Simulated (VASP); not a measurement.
Set up this calculation in VASP 6.6.1, as the native input.

* Task: single point
* Functional: PBE
* Potentials or basis: VASP PAW PBE potentials, release 64 (Pr_3, Sc_sv, O), 4f in core
* Cutoff: 600 eV
* k mesh: 10 × 10 × 8
* Occupations: gaussian, width 0.1 eV
* Spin: no spin polarisation
* Dipole correction: no
* Further INCAR settings: ALGO = Normal; EDIFF = 1e-06; NBANDS = 21

The structure of PrScO lies in POSCAR:

```
PrScO
1.0
    3.7661977371      0.0000000000      0.0000000000
    0.0000000000      3.7661977371      0.0000000000
    0.0000000000      0.0000000000      4.2397890839
Pr Sc O
1 1 1
Direct
    0.0000000000      0.0000000000      0.5000000000
    0.5000000000      0.5000000000      0.0000000000
    0.5000000000      0.5000000000      0.5000000000
```

The input as run:

INCAR

```
PREC = Accurate ; ENCUT = 600
EDIFF = 1E-6 ; ISMEAR = 0
SIGMA = 0.1 ; LREAL = False
LASPH = True ; NELM = 200
ALGO = Normal ; ISIF = 2
LWAVE = False ; LCHARG = False
GGA = PE ; NBANDS = 21
GGA_COMPAT = False ; LMAXMIX = 6
```

KPOINTS

```
regular mesh
0
Gamma
  10 10 8
```

Potentials or basis: VASP PAW PBE potentials, release 64 (Pr_3, Sc_sv, O), 4f in core.

Launch:

```console
$ cat potpaw_PBE.64/Pr_3/POTCAR potpaw_PBE.64/Sc_sv/POTCAR potpaw_PBE.64/O/POTCAR > POTCAR
$ mpirun -np 1 vasp_std > vasp.out
```

Results of the run:

```yaml
Pressure: -2.1 GPa
Band_gap_on_the_k_mesh: zero (bands 14 and 15 overlap by 1.28 eV)
```

Caveat: spin-orbit coupling is left out, which moves the levels of the heavy elements; the 4f electrons are frozen in the core, so they carry no moment and show no levels; the run has no spin polarisation.

Wall time 66 s on 1 thread of Intel(R) Xeon(R) 6975P-C (Granite Rapids), on a shared host, peak memory 0.31 GiB.
